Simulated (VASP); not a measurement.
# NaH (Fm-3m) in VASP: G0W0 quasiparticle levels with PBE

Aim: the G0W0 quasiparticle levels of NaH with PBE.

Program: VASP 6.6.1. These are calculated values, not measurements. Logs are shortened: lines on timing, memory, paths and dates and some standing lists are left out, and cuts for length are marked.

## 1. The cell of the first run

Symmetry: Fm-3m, No. 225, cubic system. Conventional cell: a = 4.795 Å, b = 4.795 Å, c = 4.795 Å, α = 90.00°, β = 90.00°, γ = 90.00°. Na (site symmetry m-3m) has 6 H at 2.40 Å within 3.2 Å. Within 3.2 Å of H (site symmetry m-3m) lie 6 Na at 2.40 Å.

## 2. G0W0 quasiparticle levels, PBE

File POSCAR:

```
NaH
1.0
    0.0000000000      2.3975122873      2.3975122873
    2.3975122873      0.0000000000      2.3975122873
    2.3975122873      2.3975122873      0.0000000000
Na H
1 1
Direct
    0.0000000000      0.0000000000      0.0000000000
    0.5000000000      0.5000000000      0.5000000000
```

File INCAR.step1:

```
PREC = Accurate
ENCUT = 500
EDIFF = 1E-8
ISMEAR = 0
SIGMA = 0.01
LREAL = False
LASPH = True
NELM = 60
ALGO = Normal
LWAVE = True
LCHARG = False
GGA = PE
```

File INCAR.step2:

```
PREC = Accurate
ENCUT = 500
EDIFF = 1E-8
ISMEAR = 0
SIGMA = 0.01
LREAL = False
LASPH = True
NELM = 1
ALGO = Exact
LWAVE = True
LCHARG = False
GGA = PE
NBANDS = 119
LOPTICS = True
ISTART = 1
```

File INCAR.step3:

```
PREC = Accurate
ENCUT = 500
EDIFF = 1E-8
ISMEAR = 0
SIGMA = 0.01
LREAL = False
LASPH = True
ALGO = EVGW0
LWAVE = False
LCHARG = False
GGA = PE
NELMGW = 1
NBANDS = 119
ENCUTGW = 150.0
NOMEGA = 96
PRECFOCK = Fast
ISTART = 1
NBANDSGW = 13
OMEGAMAX = 30
```

File KPOINTS:

```
regular mesh
0
Gamma
  6 6 6
```

Potentials or basis: VASP PAW PBE potentials, release 64 (Na_sv_GW, H_GW).

Command:

```sh
> cat potpaw_PBE.64/Na_sv_GW/POTCAR potpaw_PBE.64/H_GW/POTCAR > POTCAR
> cp INCAR.step1 INCAR
> mpirun -np 1 vasp_std > vasp.out
> cp INCAR.step2 INCAR
> mpirun -np 1 vasp_std > vasp.out
> cp INCAR.step3 INCAR
> mpirun -np 1 vasp_std > vasp.out
```

OUTCAR:

```text
PREC = Accurate
   ENCUT = 500
   EDIFF = 1E-8
   ISMEAR = 0
   LREAL = False
   LASPH = True
   GGA = PE
   NELMGW = 1
   ENCUTGW = 150.0
   PRECFOCK = Fast
   ISTART = 1

 ion  position               nearest neighbor table
   1  0.000  0.000  0.000-
   2  0.500  0.500  0.500-

  LATTYP: Found a face centered cubic cell.
 ALAT       =     4.7950245746

  Lattice vectors:

 A1 = (   0.0000000000,   2.3975122873,   2.3975122873)
 A2 = (   2.3975122873,   0.0000000000,   2.3975122873)
 A3 = (   2.3975122873,   2.3975122873,   0.0000000000)

Analysis of symmetry for initial positions (statically):
=====================================================================
 Subroutine PRICEL returns:
 Original cell was already a primitive cell.

 Routine SETGRP: Setting up the symmetry group for a
 face centered cubic supercell.

 Subroutine GETGRP returns: Found 48 space group operations
 (whereof 48 operations were pure point group operations)
 out of a pool of 48 trial point group operations.

The static configuration has the point symmetry O_h .

Analysis of symmetry for dynamics (positions and initial velocities):
=====================================================================
 Subroutine PRICEL returns:
 Original cell was already a primitive cell.

 Routine SETGRP: Setting up the symmetry group for a
 face centered cubic supercell.

 Subroutine GETGRP returns: Found 48 space group operations
 (whereof 48 operations were pure point group operations)
 out of a pool of 48 trial point group operations.

The dynamic configuration has the point symmetry O_h .

 Subroutine INISYM returns: Found 48 space group operations
 (whereof 48 operations are pure point group operations),
 and found     1 'primitive' translations

----------------------------------------------------------------------------------------

                                     Primitive cell

  volume of cell :      27.5621

  direct lattice vectors                    reciprocal lattice vectors
     0.000000000  2.397512287  2.397512287    -0.208549505  0.208549505  0.208549505
     2.397512287  0.000000000  2.397512287     0.208549505 -0.208549505  0.208549505
     2.397512287  2.397512287  0.000000000     0.208549505  0.208549505 -0.208549505

  length of vectors
     3.390594393  3.390594393  3.390594393     0.361218338  0.361218338  0.361218338

  position of ions in fractional coordinates (direct lattice)
     0.000000000  0.000000000  0.000000000
     0.500000000  0.500000000  0.500000000

  ion indices of the primitive-cell ions
   primitive index   ion index
                 1           1
                 2           2

----------------------------------------------------------------------------------------

 KPOINTS: regular mesh

Automatic generation of k-mesh.
 Grid dimensions read from file:
 generate k-points for:    6    6    6

 Generating k-lattice:

  Cartesian coordinates                     Fractional coordinates (reciprocal lattice)
    -0.034758251  0.034758251  0.034758251     0.166666667  0.000000000  0.000000000
     0.034758251 -0.034758251  0.034758251     0.000000000  0.166666667  0.000000000
     0.034758251  0.034758251 -0.034758251     0.000000000  0.000000000  0.166666667

  Length of vectors
     0.060203056  0.060203056  0.060203056

  Shift w.r.t. Gamma in fractional coordinates (k-lattice)
     0.000000000  0.000000000  0.000000000

 Subroutine IBZKPT returns following result:
 ===========================================

 Found     16 irreducible k-points:

 Following reciprocal coordinates:
            Coordinates               Weight
  0.000000  0.000000  0.000000      1.000000
  0.166667  0.000000  0.000000      8.000000
  0.333333  0.000000  0.000000      8.000000
  0.500000  0.000000  0.000000      4.000000
  0.166667  0.166667  0.000000      6.000000
  0.333333  0.166667  0.000000     24.000000
[... 8 lines left out ...]
 -0.333333  0.333333  0.166667     24.000000
 -0.333333  0.500000  0.166667     12.000000
   k-points           NKPTS =     16   k-points in BZ     NKDIM =    216   number of bands    NBANDS=    119
   number of dos      NEDOS =    301   number of ions     NIONS =      2
   total plane-waves  NPLWV =  21952
   dimension x,y,z NGX =    28 NGY =   28 NGZ =   28
   dimension x,y,z NGXF=    56 NGYF=   56 NGZF=   56
   ions per type =               1   1
   NGX,Y,Z   is equivalent  to a cutoff of  13.73, 13.73, 13.73 a.u.
   NGXF,Y,Z  is equivalent  to a cutoff of  27.46, 27.46, 27.46 a.u.
 SYSTEM =  unknown system
   PREC   = accura    normal or accurate (medium, high low for compatibility)
   ISTART =      1    job   : 0-new  1-cont  2-samecut
   ICHARG =      0    charge: 1-file 2-atom 10-const
   ISPIN  =      1    spin polarized calculation?
   LNONCOLLINEAR =      F non collinear calculations
   LSORBIT =      F    spin-orbit coupling
   LASPH  =      T    aspherical Exc in radial PAW
   ENCUT  =  500.0 eV  36.75 Ry    6.06 a.u.   6.18  6.18  6.18*2*pi/ulx,y,z
   NELM   =     60;   NELMIN=  2; NELMDL=  0     # of ELM steps
   EDIFF  = 0.1E-07   stopping-criterion for ELM
   LREAL  =      F    real-space projection
   EDIFFG = 0.1E-06   stopping-criterion for IOM
   NSW    =      0    number of steps for IOM
   IBRION =     -1    ionic relax: 0-MD 1-quasi-New 2-CG
   NFREE  =      0    steps in history (QN), initial steepest desc. (CG)
   ISIF   =      0    stress and relaxation
   ISYM   =      3    0-nonsym 1-usesym 2-fastsym
   POTIM  = 0.5000    time-step for ionic-motion
   TEBEG  =    0.0;   TEEND  =   0.0 temperature during run
   PSTRESS=    0.0 pullay stress
   NELECT =      10.0000    total number of electrons
   NUPDOWN=      -1.0000    fix difference up-down
   EMIN   =  10.00;   EMAX   =-10.00  energy-range for DOS
   EFERMI =   0.00;   METHOD = LEGACY
   ISMEAR =     0;   SIGMA  =   0.01  broadening in eV -4-tet -1-fermi 0-gaus
   EFERMI_NEDOS =   21; number of points for ismear=-14 and -15
   IALGO  =     38    algorithm
   IMIX   =      4    mixing-type and parameters
     AMIX     =   0.40;   BMIX     =  1.00
     AMIX_MAG =   1.60;   BMIX_MAG =  1.00
  volume/ion in A,a.u.               =      13.78        93.00
  Fermi-wavevector in a.u.,A,eV,Ry     =   1.167627  2.206494 18.549529  1.363352
  Thomas-Fermi vector in A             =   2.304124
   LORBIT       =      0    0 simple, 1 ext, 2 COOP (PROOUT), +10 PAW based schemes
   GGA     = PE    functional components
   LHFCALC =     T    Hartree Fock is set to
   PRECFOCK=fast      Normal, Fast or Accurate (Low or Medium for compatibility)
   ENCUT4O =  -1.0   cutoff for four orbital integrals eV
   NKREDX  =     1    reduce k-point grid by
   NKREDY  =     1    reduce k-point grid by
   NKREDZ  =     1    reduce k-point grid by
   AEXX    =    1.0000 exact exchange contribution
   HFSCREEN=    0.0000 screening length (either q_TF or 0.3 A-1)
   HFSCREENC=   0.0000 screening length for correlation (either q_TF or 0.3 A-1)
   ENCUTFOCK=  -1.0 apply spherical cutoff to Coloumb kernel
   IVDW    =     0    specifies the selected vdW correction
   LEPSILON=     F    determine dielectric tensor
   LRPA    =     F    only Hartree local field effects (RPA)
   LRPAFORCE           =     F    calculate RPA forces
   ENCUTGW             = 150.0    cutoff for response function in eV
   ENCUTGWSOFT         = 120.0    soft cutoff for Coulomb kernel in GW response function in eV
   ENCUTLF             =  -1.0    cutoff for local field effects
   NELMGW              =     1    number of iterations in solving QP/BSE equation
   NELMHF              =     1    number of iterations in the inner HF iteration
   NKREDLFX            =     1    NKREDLFY  =   1   NKREDLFZ  =   1
 non-spin polarized calculation
 Gauss-broadening in eV      SIGMA  =   0.01
  energy-cutoff  :      500.00
  volume of cell :       27.56
 maximum number of plane-waves:       725
 NGX is ok and might be reduce to    28
  NGX = 14; NGY = 14; NGZ = 14
   NGX = 13   NGY = 13   NGZ = 13
 maximum number of plane-waves:       125

 QP shifts <psi_nk| G(iteration)W_0 |psi_nk>: iteration 1
 for sc-GW calculations column KS-energies equals QP-energies in previous step
 and V_xc(KS)=  KS-energies - (<T + V_ion + V_H > + <T+V_H+V_ion>^1  + <V_x>^1)

 k-point   1 :       0.0000    0.0000    0.0000
  band No.  KS-energies  QP-energies   sigma(KS)   V_xc(KS)     V^pw_x(r,r')   Z            occupation Imag(sigma)

      1     -51.2685     -59.4806     -40.6490     -29.2635     -49.1299       0.7213       2.0000       0.3484
      2     -23.1699     -28.1935     -35.0981     -28.3907     -41.4277       0.7490       2.0000       0.1178
      3     -23.1699     -28.1935     -35.0981     -28.3907     -41.4277       0.7490       2.0000       0.1178
      4     -23.1699     -28.1935     -35.0981     -28.3907     -41.4277       0.7490       2.0000       0.1178
      5      -4.7813      -6.3527     -11.2288      -8.9103     -13.9485       0.6777       2.0000       0.2539
      6       9.5326      10.3432      -9.6400     -10.8030      -4.9619       0.6970       0.0000      -0.3729
      7      14.6682      15.1985      -5.7929      -6.4634      -1.2546       0.7910       0.0000      -0.8102
      8      14.6682      15.1985      -5.7929      -6.4634      -1.2546       0.7910       0.0000      -0.8102
      9      14.6682      15.1985      -5.7929      -6.4634      -1.2546       0.7910       0.0000      -0.8102
     10      15.5868      16.8283      -7.2985      -8.7693      -2.8619       0.8441       0.0000      -0.9698
     11      15.5868      16.8283      -7.2985      -8.7693      -2.8619       0.8441       0.0000      -0.9698
     12      15.5868      16.8283      -7.2985      -8.7693      -2.8619       0.8441       0.0000      -0.9698
     13      16.5140      16.8319      -5.0346      -5.4083      -0.5889       0.8505       0.0000      -1.3496

 k-point   2 :       0.1667    0.0000    0.0000
  band No.  KS-energies  QP-energies   sigma(KS)   V_xc(KS)     V^pw_x(r,r')   Z            occupation Imag(sigma)
[... 239 lines left out ...]
      1     -51.2585     -59.6192     -40.6662     -29.2833     -49.1495       0.7345       2.0000       0.3493
      2     -23.2458     -28.1883     -34.8851     -28.1950     -41.2015       0.7388       2.0000       0.1218
      3     -23.2178     -28.1771     -34.9650     -28.2699     -41.2876       0.7407       2.0000       0.1197
      4     -23.2055     -28.1738     -35.0031     -28.3005     -41.3264       0.7413       2.0000       0.1196
      5      -1.1538      -2.7329     -12.7119     -10.5876     -14.2415       0.7433       2.0000       0.0901
      6       4.1953       4.8580      -6.6626      -7.4999      -3.4909       0.7915       0.0000      -0.0983
      7       6.0925       6.7479      -6.3821      -7.2280      -2.8213       0.7748       0.0000      -0.1344
      8       7.7633       8.6601      -7.0285      -8.1982      -3.1803       0.7668       0.0000      -0.1754
      9      14.0436      14.6373      -6.2360      -6.9855      -1.7355       0.7922       0.0000      -0.7974
     10      14.2341      15.2041      -8.0608      -9.3028      -3.3255       0.7810       0.0000      -0.8350
     11      19.9758      21.3054      -7.3288      -8.9117      -2.5266       0.8399       0.0000      -1.3309
     12      20.1065      20.9680      -5.8670      -6.8698      -1.3350       0.8593       0.0000      -1.3528
     13      24.0351      25.4036      -7.3339      -8.9888      -2.3632       0.8270       0.0000      -1.5707
```

Run time: 3.1 min. Hardware: 1 thread of Intel Xeon 6975P-C (Granite Rapids), shared host; peak memory 0.58 GiB.

What came out:

| Item | Value |
| --- | --- |
| Quasiparticle gap | 6.13 eV |
| Least direct quasiparticle gap | 7.00 eV |
| Band gap of the starting levels on the mesh | 3.85 eV |
| Least direct gap of the starting levels on the mesh | 4.68 eV |

Caveat: the k points lie up to 0.38 Å⁻¹ apart; bands, screening cutoff and mesh are small and nothing is extrapolated, so the quasiparticle values aren't converged; the structure was generated, so it needn't be the stable form of NaH.
